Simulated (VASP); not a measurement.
Set up this calculation in VASP 6.6.1, as the native input.

```yaml
Task: single point
Functional: PBE
Potentials_or_basis: VASP PAW PBE potentials, release 64 (V_sv, O)
Cutoff: 600 eV
k_mesh: 6 × 6 × 10
Occupations: gaussian, width 0.02 eV
Spin: collinear spin, ferromagnetic start
Starting_moments: "[0.95, 0.95, 0.0, 0.0, 0.0, 0.0] μB"
Hubbard_terms: V d U = 3.25 eV
Dipole_correction: no
Further_INCAR_settings: ALGO = Normal; EDIFF = 1e-06; NBANDS = 38
```

The structure of VO2 lies in POSCAR:

```
VO2
1.0
    4.4327173545      0.0000000000      0.0000000000
    0.0000000000      4.4327173545      0.0000000000
    0.0000000000      0.0000000000      3.0003575538
V O
2 4
Direct
    0.0000000000      0.0000000000      0.0000000000
    0.5000000000      0.5000000000      0.5000000000
    0.2989476278      0.2989476278      0.0000000000
    0.2010523722      0.7989476278      0.5000000000
    0.7010523722      0.7010523722      0.0000000000
    0.7989476278      0.2010523722      0.5000000000
```

One way to write it, as run:

INCAR

```
PREC = Accurate ; ENCUT = 600
EDIFF = 1E-6 ; ISMEAR = 0
SIGMA = 0.02 ; LREAL = False
LASPH = True ; NELM = 200
ALGO = Normal ; ISIF = 2
LWAVE = False ; LCHARG = False
ISPIN = 2 ; MAGMOM = 0.95 0.95 0 0 0 0
LORBIT = 11 ; LMAXMIX = 4
LDAU = True ; LDAUTYPE = 2
LDAUL = 2 -1 ; LDAUU = 3.25 0
LDAUJ = 0 0 ; LDAUPRINT = 1
GGA = PE ; NBANDS = 38
GGA_COMPAT = False
```

KPOINTS

```
Automatic mesh
0
Gamma
  6 6 10
```

Potentials or basis: VASP PAW PBE potentials, release 64 (V_sv, O).

The run is started by

```console
$ cat potpaw_PBE.64/V_sv/POTCAR potpaw_PBE.64/O/POTCAR > POTCAR
$ mpirun -np 1 vasp_std > vasp.out
```

Results of the run:

```json
{
 "Pressure": "11.3 GPa",
 "Largest force": "0.051 eV/Å",
 "Band gap on the k mesh": "1.07 eV (least direct gap 1.30 eV)",
 "Net moment": "2.00 μB per cell",
 "Site moments": "V +1.06; O -0.04 μB",
 "Valence electrons inside the program's atomic spheres": "V 11.42; O 5.08"
}
```

Caveat: the cell stands under pressure.

Run time: 3.7 min on 1 thread of Intel(R) Xeon(R) Platinum 8124M CPU @ 3.00GHz (Skylake/Cascade Lake), on a shared host, peak memory 0.35 GiB.
